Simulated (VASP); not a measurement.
# Sb (P-1) in VASP: further runs

Runs on Sb. Level: PBE. Tasks: single point.

Program: VASP 6.6.1. These are calculated values, not measurements. Logs are shortened: lines on timing, memory, paths and dates and some standing lists are left out, and cuts for length are marked.

## Step 1: The cell of the first run

The typed cell holds 2 atoms: a = 4.493 Å, b = 4.493 Å, c = 4.493 Å, α = 57.20°, β = 57.20°, γ = 57.20°.

## Step 2: Single point, PBE (atom 1 (Sb) moved by (-0.300, +0.300) A along [1 1 0] and z)

Contents of INCAR:

```
SYSTEM = Sb
PREC = Accurate
ENCUT = 520
EDIFF = 1E-6
ISMEAR = 0
SIGMA = 0.15
LREAL = .FALSE.
LASPH = .TRUE.
NELM = 80
ALGO = Normal
ISIF = 2
LWAVE = .FALSE.
LCHARG = .FALSE.
GGA = PE
NBANDS = 12
```

Contents of KPOINTS:

```
regular mesh
0
G
  12 12 12
  0 0 0
```

Contents of POSCAR:

```
Sb
1.0
    2.1506003320      1.2416496806      3.7440000000
   -2.1506003320      1.2416496806      3.7440000000
    0.0000000000     -2.4832993611      3.7440000000
Sb
2
Direct
    0.1825556535      0.2811941737      0.3172983779
    0.7663600000      0.7663600000      0.7663600000
```

Potentials or basis: VASP PAW PBE potentials, release 64 (Sb).

The run is started by

```sh
> cat potpaw_PBE.64/Sb/POTCAR > POTCAR
> mpirun -np 1 vasp_std > vasp.out
```

OUTCAR:

```text
SYSTEM = Sb
   PREC = Accurate
   ENCUT = 520
   EDIFF = 1E-6
   ISMEAR = 0
   LREAL = .FALSE.
   LASPH = .TRUE.
   NELM = 80
   ISIF = 2
   GGA = PE

 ion  position               nearest neighbor table
   1  0.183  0.281  0.317-   2 2.91   2 2.93   2 3.02   2 3.23   2 3.31   2 3.33
   2  0.766  0.766  0.766-   1 2.91   1 2.93   1 3.02   1 3.23   1 3.31   1 3.33

  LATTYP: Found a trigonal (rhomboedric) cell.
 ALAT       =     4.4926953733
 COS(alpha) =     0.5417151843

  Lattice vectors:

 A1 = (   2.1506003320,   1.2416496806,   3.7440000000)
 A2 = (  -2.1506003320,   1.2416496806,   3.7440000000)
 A3 = (   0.0000000000,  -2.4832993611,   3.7440000000)

Analysis of symmetry for initial positions (statically):
=====================================================================
 Subroutine PRICEL returns:
 Original cell was already a primitive cell.

 Routine SETGRP: Setting up the symmetry group for a
 trigonal (rhombohedral) supercell.

 Subroutine GETGRP returns: Found  2 space group operations
 (whereof  1 operations were pure point group operations)
 out of a pool of 12 trial point group operations.

The static configuration has the point symmetry C_1 .
 The point group associated with its full space group is S_2 .

Analysis of symmetry for dynamics (positions and initial velocities):
=====================================================================
 Subroutine PRICEL returns:
 Original cell was already a primitive cell.

 Routine SETGRP: Setting up the symmetry group for a
 trigonal (rhombohedral) supercell.

 Subroutine GETGRP returns: Found  2 space group operations
 (whereof  1 operations were pure point group operations)
 out of a pool of 12 trial point group operations.

The dynamic configuration has the point symmetry C_1 .
 The point group associated with its full space group is S_2 .

 Subroutine INISYM returns: Found  2 space group operations
 (whereof  1 operations are pure point group operations),
 and found     1 'primitive' translations

----------------------------------------------------------------------------------------

                                     Primitive cell

  volume of cell :      59.9854

  direct lattice vectors                    reciprocal lattice vectors
     2.150600332  1.241649681  3.744000000     0.232493222  0.134230024  0.089031339
    -2.150600332  1.241649681  3.744000000    -0.232493222  0.134230024  0.089031339
[... 94 lines left out ...]
   TEBEG  =    0.0;   TEEND  =   0.0 temperature during run
   PSTRESS=    0.0 pullay stress
   NELECT =      10.0000    total number of electrons
   NUPDOWN=      -1.0000    fix difference up-down
   EMIN   =  10.00;   EMAX   =-10.00  energy-range for DOS
   EFERMI =   0.00;   METHOD = LEGACY
   ISMEAR =     0;   SIGMA  =   0.15  broadening in eV -4-tet -1-fermi 0-gaus
   EFERMI_NEDOS =   21; number of points for ismear=-14 and -15
   IALGO  =     38    algorithm
   IMIX   =      4    mixing-type and parameters
     AMIX     =   0.40;   BMIX     =  1.00
     AMIX_MAG =   1.60;   BMIX_MAG =  1.00
  volume/ion in A,a.u.               =      29.99       202.40
  Fermi-wavevector in a.u.,A,eV,Ry     =   0.901003  1.702649 11.045295  0.811806
  Thomas-Fermi vector in A             =   2.024030
   LORBIT       =      0    0 simple, 1 ext, 2 COOP (PROOUT), +10 PAW based schemes
   GGA     = PE    functional components
   LHFCALC =     F    Hartree Fock is set to
   AEXX    =    0.0000 exact exchange contribution
   IVDW    =     0    specifies the selected vdW correction
   LEPSILON=     F    determine dielectric tensor
   LRPA    =     F    only Hartree local field effects (RPA)
 non-spin polarized calculation
 Gauss-broadening in eV      SIGMA  =   0.15
  energy-cutoff  :      520.00
  volume of cell :       59.99
 maximum number of plane-waves:      1627
 NGX is ok and might be reduce to    36

 number of electron      10.0000000 magnetization

 Free energy of the ion-electron system (eV)
  ---------------------------------------------------
  ext. energy  EPLUGINS =         0.00000000
  ---------------------------------------------------
  free energy    TOTEN  =        -8.20577301 eV

  energy without entropy =       -8.20056853  energy(sigma->0) =       -8.20317077

 E-fermi :   7.0888     XC(G=0):  -9.5809

 val. band max:        7.0877943244   @ k =  -0.0000  -0.4167   0.0833
 cond. band min:       7.0897458381   @ k =  -0.1667   0.0000  -0.1667
 fundamental gap:      0.0019515138
 Fermi energy:         7.0887800675

 k-point     1 :       0.0000    0.0000    0.0000
  band No.  band energies     occupation
      1      -5.3451      2.00000
      2       2.5527      2.00000
      3       4.8710      2.00000
      4       5.6757      2.00000
      5       5.8950      2.00000
      6       9.6611      0.00000
      7       9.9715      0.00000
      8      10.4788      0.00000
      9      11.7118      0.00000
     10      12.4467      0.00000
     11      12.7632      0.00000
     12      13.9619      0.00000
[... 331 lines left out ...]
 k-point    24 :      -0.1667   -0.0000   -0.0833
  band No.  band energies     occupation
      1      -5.0791      2.00000
      2       1.5903      2.00000
      3       4.7230      2.00000
      4       5.4226      2.00000
      5       6.7995      1.99362
      6       8.1841      0.00000
      7       9.6218      0.00000
      8      10.3174      0.00000
      9      11.8228      0.00000
     10      12.5160      0.00000
     11      13.0202      0.00000
     12      14.8124      0.00000

 [... further k-points ...]

------------------------ aborting loop because EDIFF is reached ----------------------------------------

  FORCE on cell =-STRESS in cart. coord.  units (eV):
  Direction    XX          YY          ZZ          XY          YZ          ZX
  --------------------------------------------------------------------------------------
  -------------------------------------------------------------------------------------
  Total        1.0516127      1.1578060     -0.0745251      0.4601720      0.1861874     -0.0509029
  in kB       28.0879824     30.9243444     -1.9905226     12.2909336      4.9729603     -1.3595867
  external PRESSURE =      19.0072681 kB  Pullay stress =       0.0000000 kB

 VOLUME and BASIS-vectors are now :
 -----------------------------------------------------------------------------
  energy-cutoff  :      520.00
  volume of cell :       59.99
      direct lattice vectors                 reciprocal lattice vectors
     2.150600332  1.241649681  3.744000000     0.232493222  0.134230024  0.089031339
    -2.150600332  1.241649681  3.744000000    -0.232493222  0.134230024  0.089031339
     0.000000000 -2.483299361  3.744000000     0.000000000 -0.268460048  0.089031339

 POSITION                                       TOTAL-FORCE (eV/Angst)
 -----------------------------------------------------------------------------------
     -0.21213     -0.21213      2.92424         0.116736      0.175538     -0.026234
      0.00000      0.00000      8.60776        -0.116736     -0.175538      0.026234
 -----------------------------------------------------------------------------------
    total drift:                                0.000000      0.000000      0.000000

  FREE ENERGIE OF THE ION-ELECTRON SYSTEM (eV)
  ---------------------------------------------------
  free  energy   TOTEN  =        -8.2057730084 eV

  energy  without entropy=       -8.2005685311  energy(sigma->0) =       -8.20317077
```

stdout:

```text
POSCAR found type information on POSCAR Sb
 POSCAR found :  1 types and       2 ions
 scaLAPACK will be used
 LDA part: xc-table for (Slater+PW92), standard interpolation
 POSCAR, INCAR and KPOINTS ok, starting setup
 FFT: planning ... GRIDC
 FFT: planning ... GRID_SOFT
 FFT: planning ... GRID
 WAVECAR not read
 entering main loop
```

Wall time 7 min (1 thread of Intel Xeon 8259CL, shared host); peak memory 0.63 GiB.

What came out:

```yaml
Free_energy: -8.2058 eV
Pressure: 1.9 GPa
Largest_force: 0.212 eV/Å
Band_gap_on_the_k_mesh: zero (bands 5 and 6 overlap by 0.63 eV)
```

Forces on the atoms (eV/Å):
```
Sb   0.117  0.176 -0.026
Sb  -0.117 -0.176  0.026
```

Stress tensor (GPa, compression positive):
```
 2.81  1.23 -0.14
 1.23  3.09  0.50
-0.14  0.50 -0.20
```

Levels at points of the mesh, in eV from the Fermi level:
| k point | band 2 | band 3 | band 4 | band 5 | band 6 | band 7 | band 8 | band 9 |
| --- | --- | --- | --- | --- | --- | --- | --- | --- |
| (0.00, 0.00, 0.00) | -4.54 | -2.22 | -1.41 | -1.19 | 2.57 | 2.88 | 3.39 | 4.62 |
| (0.50, 0.00, 0.00) | -8.77 | -1.58 | -0.90 | -0.75 | -0.27 | 0.20 | 0.82 | 7.55 |
| (0.00, 0.50, 0.00) | -9.59 | -1.58 | -1.23 | -0.22 | -0.21 | 0.53 | 0.74 | 7.88 |
| (0.00, 0.00, 0.50) | -9.18 | -1.77 | -0.88 | -0.41 | -0.27 | 0.44 | 0.74 | 7.73 |
| (0.50, 0.50, 0.00) | -7.76 | -5.20 | -3.80 | -3.16 | 1.93 | 5.35 | 5.45 | 7.19 |
| (0.50, 0.00, 0.50) | -7.43 | -5.45 | -3.87 | -3.05 | 1.75 | 5.41 | 5.62 | 7.06 |
| (0.00, 0.50, 0.50) | -7.70 | -5.24 | -3.62 | -3.32 | 1.92 | 5.20 | 5.58 | 7.16 |
| (0.50, 0.50, 0.50) | -9.74 | -1.18 | -0.89 | 0.28 | 0.46 | 0.83 | 1.05 | 8.02 |

Caveat: the cell differs from its parent crystal (atom 1 (Sb) moved by (-0.300, +0.300) A along [1 1 0] and z); spin-orbit coupling is left out, which moves the levels of the heavy elements.

## Step 3: Single point, PBE (atom 1 (Sb) moved by (+0.300, -0.300) A along [1 1 0] and z)

Contents of INCAR:

```
PREC     = Accurate       # precision mode
ENCUT    = 520            # plane-wave cutoff, eV
EDIFF    = 1E-7           # SCF threshold, eV
ISMEAR   = 0              # smearing method
SIGMA    = 0.15           # smearing width, eV
LREAL    = F              # projectors in reciprocal space
LASPH    = T              # aspherical terms in the spheres
NELM     = 80             # most SCF steps
ALGO     = Normal         # electronic algorithm
ISIF     = 2              # what is computed and relaxed
LWAVE    = F              # write WAVECAR
LCHARG   = F              # write CHGCAR
GGA      = PE             # functional
NBANDS   = 12             # bands
```

Contents of KPOINTS:

```
regular mesh
0
Gamma
  12 12 12
```

POSCAR, as its differences from that of step 2:

```diff
@@ -8,3 +8,3 @@
 Direct
-    0.1825556535      0.2811941737      0.3172983779
+    0.2847243465      0.1860858263      0.1499816221
     0.7663600000      0.7663600000      0.7663600000
```

Potentials or basis: VASP PAW PBE potentials, release 64 (Sb).

The run is started by

```sh
> cat potpaw_PBE.64/Sb/POTCAR > POTCAR
> mpirun -np 1 vasp_std > vasp.out
```

Run time: 9.1 min. Hardware: 1 thread of Intel Xeon 8259CL, shared host; peak memory 0.63 GiB.

It converged, with:

```yaml
Free_energy: -7.4964 eV
Pressure: 11.5 GPa
Largest_force: 4.116 eV/Å
Band_gap_on_the_k_mesh: zero (bands 5 and 6 overlap by 0.60 eV)
```

Forces on the atoms (eV/Å):
```
Sb  -2.329 -1.675  2.952
Sb   2.329  1.675 -2.952
```

Stress tensor (GPa, compression positive):
```
18.18  6.10 -7.35
 6.10  7.83 -5.24
-7.35 -5.24  8.63
```

Levels at points of the mesh, in eV from the Fermi level:
| k point | band 3 | band 4 | band 5 | band 6 | band 7 | band 8 |
| --- | --- | --- | --- | --- | --- | --- |
| (0.00, 0.00, 0.00) | -2.79 | -1.49 | -1.30 | 0.74 | 1.36 | 3.57 |
| (0.50, 0.00, 0.00) | -2.55 | -2.39 | -0.66 | 0.31 | 1.49 | 1.93 |
| (0.00, 0.50, 0.00) | -2.82 | -2.16 | -0.75 | 0.18 | 1.14 | 2.12 |
| (0.00, 0.00, 0.50) | -3.06 | -2.02 | -0.87 | 0.05 | 1.11 | 1.99 |
| (0.50, 0.50, 0.00) | -5.39 | -4.07 | -2.91 | 0.24 | 5.77 | 6.87 |
| (0.50, 0.00, 0.50) | -5.05 | -3.84 | -3.15 | 0.35 | 5.87 | 6.78 |
| (0.00, 0.50, 0.50) | -4.08 | -3.82 | -3.67 | 1.37 | 5.34 | 5.98 |
| (0.50, 0.50, 0.50) | -2.75 | -1.28 | -0.99 | -0.41 | 1.62 | 1.90 |

Caveat: the cell differs from its parent crystal (atom 1 (Sb) moved by (+0.300, -0.300) A along [1 1 0] and z); the stress differs along the axes, from 8 to 18 GPa; spin-orbit coupling is left out, which moves the levels of the heavy elements; forces of over 1 eV/Å act on the atoms, so gaps and moduli don't describe the material at rest.
